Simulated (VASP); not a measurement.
# Sn2HO2 in VASP: single point with PBE+D3(BJ)

Aim: the single point of Sn2HO2 with PBE+D3(BJ).

Everything below comes from runs of VASP 6.6.1. Logs are shortened: lines on timing, memory, paths and dates and some standing lists are left out, and cuts for length are marked.

## (1) The cell of the first run

The cell holds a slab with vacuum, 5 atoms: a = 3.820 Å, b = 3.820 Å, c = 19.463 Å, α = 90.00°, β = 90.00°, γ = 90.00°.

## (2) Single point, PBE+D3(BJ), collinear spin

Input file INCAR:

```
SYSTEM = Sn2HO2
PREC = Accurate
ENCUT = 640
EDIFF = 1E-6
ISMEAR = 0
SIGMA = 0.05
LREAL = .FALSE.
LASPH = .TRUE.
NELM = 300
ALGO = Normal
ISIF = 2
LWAVE = .FALSE.
LCHARG = .FALSE.
ISPIN = 2
MAGMOM = 0 0 0 0 1
LORBIT = 11
LDIPOL = .TRUE.
IDIPOL = 3
DIPOL = 0.5 0.5 0.307
GGA = PE
IVDW = 12
NBANDS = 32
GGA_COMPAT = .FALSE.
NELMDL = -8
AMIX = 0.1
BMIX = 1E-4
AMIX_MAG = 0.4
BMIX_MAG = 1E-4
KPAR = 4
```

Input file KPOINTS:

```
Automatic mesh
0
G
  7 7 1
  0 0 0
```

Input file POSCAR:

```
Sn2HO2
1.0
    3.8201629938      0.0000000000      0.0000000000
    0.0000000000      3.8201629938      0.0000000000
    0.0000000000      0.0000000000     19.4630415395
Sn O H
2 2 1
Direct
    0.7500000000      0.2500000000      0.2055177240
    0.2500000000      0.7500000000      0.3269294538
    0.2500000000      0.2500000000      0.2662235889
    0.7500000000      0.7500000000      0.2662235889
    0.2500000000      1.0000000000      0.4707918606
```

Potentials or basis: VASP PAW PBE potentials, release 64 (Sn_d, O, H).

Run with:

```bash
cat potpaw_PBE.64/Sn_d/POTCAR potpaw_PBE.64/O/POTCAR potpaw_PBE.64/H/POTCAR > POTCAR
mpirun -np 4 vasp_std > vasp.out
```

OUTCAR:

```text
SYSTEM = Sn2HO2
   PREC = Accurate
   ENCUT = 640
   EDIFF = 1E-6
   ISMEAR = 0
   LREAL = .FALSE.
   LASPH = .TRUE.
   NELM = 300
   ISIF = 2
   ISPIN = 2
   LORBIT = 11
   GGA = PE
   IVDW = 12
   NELMDL = -8
   AMIX = 0.1
   AMIX_MAG = 0.4
 IVDW          = 12

 ion  position               nearest neighbor table
   1  0.750  0.250  0.206-   3 2.25   4 2.25   4 2.25   3 2.25   2 3.59   2 3.59   2 3.59   2 3.59

   2  0.250  0.750  0.327-   3 2.25   4 2.25   3 2.25   4 2.25   1 3.59   1 3.59   1 3.59   1 3.59

   3  0.250  0.250  0.266-   1 2.25   1 2.25   2 2.25   2 2.25
   4  0.750  0.750  0.266-   1 2.25   1 2.25   2 2.25   2 2.25
   5  0.250  0.000  0.471-

  LATTYP: Found a simple tetragonal cell.
 ALAT       =     3.8201629938
 C/A-ratio  =     5.0948196637

  Lattice vectors:

 A1 = (   3.8201629938,   0.0000000000,   0.0000000000)
 A2 = (   0.0000000000,   3.8201629938,   0.0000000000)
 A3 = (   0.0000000000,   0.0000000000,  19.4630415395)

Analysis of symmetry for initial positions (statically):
=====================================================================
 Subroutine PRICEL returns:
 Original cell was already a primitive cell.

 Routine SETGRP: Setting up the symmetry group for a
 simple tetragonal supercell.

 Subroutine GETGRP returns: Found  2 space group operations
 (whereof  1 operations were pure point group operations)
 out of a pool of 16 trial point group operations.

The static configuration has the point symmetry C_1 .
 The point group associated with its full space group is C_1h.

Analysis of symmetry for dynamics (positions and initial velocities):
=====================================================================
 Subroutine PRICEL returns:
 Original cell was already a primitive cell.

 Routine SETGRP: Setting up the symmetry group for a
 simple tetragonal supercell.

 Subroutine GETGRP returns: Found  2 space group operations
 (whereof  1 operations were pure point group operations)
 out of a pool of 16 trial point group operations.

The dynamic configuration has the point symmetry C_1 .
 The point group associated with its full space group is C_1h.

Analysis of structural, dynamic, and magnetic symmetry:
=====================================================================
 Subroutine PRICEL returns:
 Original cell was already a primitive cell.

 Routine SETGRP: Setting up the symmetry group for a
 simple tetragonal supercell.

 Subroutine GETGRP returns: Found  2 space group operations
 (whereof  1 operations were pure point group operations)
 out of a pool of 16 trial point group operations.

The overall configuration has the point symmetry C_1 .
 The point group associated with its full space group is C_1h.

 Subroutine INISYM returns: Found  2 space group operations
 (whereof  1 operations are pure point group operations),
 and found     1 'primitive' translations

----------------------------------------------------------------------------------------

                                     Primitive cell

  volume of cell :     284.0367

  direct lattice vectors                    reciprocal lattice vectors
     3.820162994  0.000000000  0.000000000     0.261768935  0.000000000  0.000000000
     0.000000000  3.820162994  0.000000000     0.000000000  0.261768935  0.000000000
     0.000000000  0.000000000 19.463041540     0.000000000  0.000000000  0.051379431

  length of vectors
     3.820162994  3.820162994 19.463041540     0.261768935  0.261768935  0.051379431

  position of ions in fractional coordinates (direct lattice)
     0.750000000  0.250000000  0.205517724
     0.250000000  0.750000000  0.326929454
     0.250000000  0.250000000  0.266223589
     0.750000000  0.750000000  0.266223589
     0.250000000  0.000000000  0.470791861

  ion indices of the primitive-cell ions
   primitive index   ion index
                 1           1
[... 34 lines left out ...]
  0.142857  0.000000  0.000000      2.000000
  0.000000  0.142857  0.000000      2.000000
  0.285714  0.000000  0.000000      2.000000
  0.000000  0.285714  0.000000      2.000000
  0.428571  0.000000  0.000000      2.000000
[... 8 lines left out ...]
 -0.285714  0.428571  0.000000      4.000000
  0.428571  0.428571  0.000000      4.000000
   k-points           NKPTS =     16   k-points in BZ     NKDIM =     16   number of bands    NBANDS=     32
   number of dos      NEDOS =    301   number of ions     NIONS =      5
   total plane-waves  NPLWV = 165888
   dimension x,y,z NGX =    32 NGY =   32 NGZ =  162
   dimension x,y,z NGXF=    64 NGYF=   64 NGZF=  324
   ions per type =               2   2   1
   NGX,Y,Z   is equivalent  to a cutoff of  13.93, 13.93, 13.84 a.u.
   NGXF,Y,Z  is equivalent  to a cutoff of  27.85, 27.85, 27.67 a.u.
 SYSTEM =  Sn2HO2
   PREC   = accura    normal or accurate (medium, high low for compatibility)
   ISTART =      0    job   : 0-new  1-cont  2-samecut
   ICHARG =      2    charge: 1-file 2-atom 10-const
   ISPIN  =      2    spin polarized calculation?
   LNONCOLLINEAR =      F non collinear calculations
   LSORBIT =      F    spin-orbit coupling
   LASPH  =      T    aspherical Exc in radial PAW
   ENCUT  =  640.0 eV  47.04 Ry    6.86 a.u.   7.88  7.88 40.15*2*pi/ulx,y,z
   NELM   =    300;   NELMIN=  2; NELMDL= -8     # of ELM steps
   EDIFF  = 0.1E-05   stopping-criterion for ELM
   LREAL  =      F    real-space projection
   EDIFFG = 0.1E-04   stopping-criterion for IOM
   NSW    =      0    number of steps for IOM
   IBRION =     -1    ionic relax: 0-MD 1-quasi-New 2-CG
   NFREE  =      0    steps in history (QN), initial steepest desc. (CG)
   ISIF   =      2    stress and relaxation
   ISYM   =      2    0-nonsym 1-usesym 2-fastsym
   POTIM  = 0.5000    time-step for ionic-motion
   TEBEG  =    0.0;   TEEND  =   0.0 temperature during run
   PSTRESS=    0.0 pullay stress
   NELECT =      41.0000    total number of electrons
   NUPDOWN=      -1.0000    fix difference up-down
   EMIN   =  10.00;   EMAX   =-10.00  energy-range for DOS
   EFERMI =   0.00;   METHOD = LEGACY
   ISMEAR =     0;   SIGMA  =   0.05  broadening in eV -4-tet -1-fermi 0-gaus
   EFERMI_NEDOS =   21; number of points for ismear=-14 and -15
   IALGO  =     38    algorithm
   IMIX   =      4    mixing-type and parameters
     AMIX     =   0.10;   BMIX     =  0.00
     AMIX_MAG =   0.40;   BMIX_MAG =  0.00
  volume/ion in A,a.u.               =      56.81       383.35
  Fermi-wavevector in a.u.,A,eV,Ry     =   0.858772  1.622844 10.034155  0.737490
  Thomas-Fermi vector in A             =   1.976027
   LORBIT       =     11    0 simple, 1 ext, 2 COOP (PROOUT), +10 PAW based schemes
   GGA     = PE    functional components
   LHFCALC =     F    Hartree Fock is set to
   AEXX    =    0.0000 exact exchange contribution
   IVDW    =    12    specifies the selected vdW correction
   LEPSILON=     F    determine dielectric tensor
   LRPA    =     F    only Hartree local field effects (RPA)
 spin polarized calculation
 Gauss-broadening in eV      SIGMA  =   0.05
  energy-cutoff  :      640.00
  volume of cell :      284.04
 maximum number of plane-waves:     10469
   NGX = 15   NGY = 15   NGZ = 81

 dipolmoment           0.000000      0.000000     -0.008344 electrons x Angstroem

 number of electron      41.0000015 magnetization       1.0000000

 dipolmoment           0.000000      0.000000      0.061479 electrons x Angstroem

 Free energy of the ion-electron system (eV)
  ---------------------------------------------------
  ext. energy  EPLUGINS =         0.00000000
  ---------------------------------------------------
  free energy    TOTEN  =       -23.74095881 eV

  energy without entropy =      -23.74095881  energy(sigma->0) =      -23.74095881

 E-fermi :  -2.1565     XC(G=0):  -3.5432

 val. band max:       -2.4551714455   @ k =   0.2857   0.0000   0.0000
 cond. band min:      -0.8137722846   @ k =   0.0000   0.0000   0.0000
 fundamental gap:      1.6413991609
 Fermi energy:        -2.1564733411

 spin component 1

 k-point     1 :       0.0000    0.0000    0.0000
  band No.  band energies     occupation
      1     -23.3687      1.00000
      2     -23.0063      1.00000
      3     -22.9688      1.00000
      4     -22.9680      1.00000
      5     -22.9538      1.00000
      6     -22.9237      1.00000
[... 549 lines left out ...]
     31       6.1160      0.00000
     32       6.2188      0.00000
 Fermi energy:        -2.1564733411

 spin component 2

 k-point     1 :       0.0000    0.0000    0.0000
  band No.  band energies     occupation
      1     -23.3560      1.00000
      2     -22.9959      1.00000
      3     -22.9617      1.00000
      4     -22.9612      1.00000
      5     -22.9484      1.00000
      6     -22.9195      1.00000
[... 549 lines left out ...]
     31       6.4910      0.00000
     32       6.9320      0.00000

------------------------ aborting loop because EDIFF is reached ----------------------------------------

 vacuum level on the upper side and lower side of the slab       (xc-potential included)         0.341        -0.407

 Edisp (eV)   -0.59362

 E8    (eV) :    -0.2606

  FORCE on cell =-STRESS in cart. coord.  units (eV):
  Direction    XX          YY          ZZ          XY          YZ          ZX
  --------------------------------------------------------------------------------------
  -------------------------------------------------------------------------------------
  Total       0.16410     0.13151    -0.30284     0.00000     0.02313     0.00000
  in kB       0.92564     0.74179    -1.70822     0.00000     0.13044     0.00000
  external pressure =       -0.01 kB  Pullay stress =        0.00 kB

 VOLUME and BASIS-vectors are now :
 -----------------------------------------------------------------------------
  energy-cutoff  :      640.00
  volume of cell :      284.04
      direct lattice vectors                 reciprocal lattice vectors
     3.820162994  0.000000000  0.000000000     0.261768935  0.000000000  0.000000000
     0.000000000  3.820162994  0.000000000     0.000000000  0.261768935  0.000000000
     0.000000000  0.000000000 19.463041540     0.000000000  0.000000000  0.051379431

 POSITION                                       TOTAL-FORCE (eV/Angst)
 -----------------------------------------------------------------------------------
      2.86512      0.95504      4.00000         0.000000     -0.003153     -0.059529
      0.95504      2.86512      6.36304         0.000000      0.029215      0.226346
      0.95504      0.95504      5.18152         0.000000     -0.032502     -0.022404
      2.86512      2.86512      5.18152         0.000000      0.010212     -0.011250
      0.95504      0.00000      9.16304         0.000000     -0.003773     -0.133163
 -----------------------------------------------------------------------------------
    total drift:                                0.000000      0.000427      0.000990

  FREE ENERGIE OF THE ION-ELECTRON SYSTEM (eV)
  ---------------------------------------------------
  free  energy   TOTEN  =       -24.3345808136 eV

  energy  without entropy=      -24.3345808136  energy(sigma->0) =      -24.33458081

 vacuum level on the upper side and lower side of the slab         3.326         2.563

 total charge

# of ion       s       p       d       tot
------------------------------------------
    1        1.280   0.763  10.055  12.097
    2        1.281   0.751  10.056  12.088
    3        1.573   3.431   0.000   5.004
    4        1.573   3.431   0.000   5.004
    5        0.384   0.001   0.000   0.385
--------------------------------------------------
tot          6.091   8.377  20.111  34.578

 magnetization (x)

# of ion       s       p       d       tot
------------------------------------------
    1        0.001   0.001   0.000   0.002
    2        0.054  -0.004   0.001   0.051
    3        0.002   0.023   0.000   0.024
    4        0.002   0.023   0.000   0.025
    5        0.353   0.000   0.000   0.353
--------------------------------------------------
tot          0.411   0.043   0.001   0.455
```

It took 1.8 min on 4 MPI ranks of Intel Xeon 6975P-C (Granite Rapids), shared host; peak memory 0.75 GiB.

What came out:

```yaml
Free_energy: -24.3346 eV
Largest_force: 0.228 eV/Å
Band_gap_on_the_k_mesh: 1.64 eV (least direct gap 1.70 eV)
Net_moment: 1.00 μB per cell
Site_moments: Sn +0.00, +0.05; O +0.02, +0.03; H +0.35 μB
Valence_electrons_inside_the_program's_atomic_spheres: Sn 12.10, 12.09; O 5.00; H 0.39
Dispersion_energy_per_atom: -0.119 eV
```

Forces on the atoms (eV/Å):
```
Sn   0.000 -0.003 -0.060
Sn   0.000  0.029  0.226
O    0.000 -0.033 -0.022
O    0.000  0.010 -0.011
H    0.000 -0.004 -0.133
```

Levels at points of the mesh, in eV from the valence-band top:
Spin up:
| k point | band 17 | band 18 | band 19 | band 20 | band 21 | band 22 | band 23 | band 24 | band 25 | band 26 |
| --- | --- | --- | --- | --- | --- | --- | --- | --- | --- | --- |
| (0.00, 0.00, 0.00) | -2.43 | -2.18 | -2.02 | -2.02 | -0.06 | 2.81 | 3.38 | 4.98 | 5.25 | 5.29 |
Spin down:
| k point | band 16 | band 17 | band 18 | band 19 | band 20 | band 21 | band 22 | band 23 | band 24 | band 25 |
| --- | --- | --- | --- | --- | --- | --- | --- | --- | --- | --- |
| (0.00, 0.00, 0.00) | -4.03 | -2.38 | -1.98 | -1.98 | -0.52 | 1.64 | 2.81 | 3.91 | 5.01 | 5.32 |

Caveat: spin-orbit coupling is left out, which moves the levels of the heavy elements.
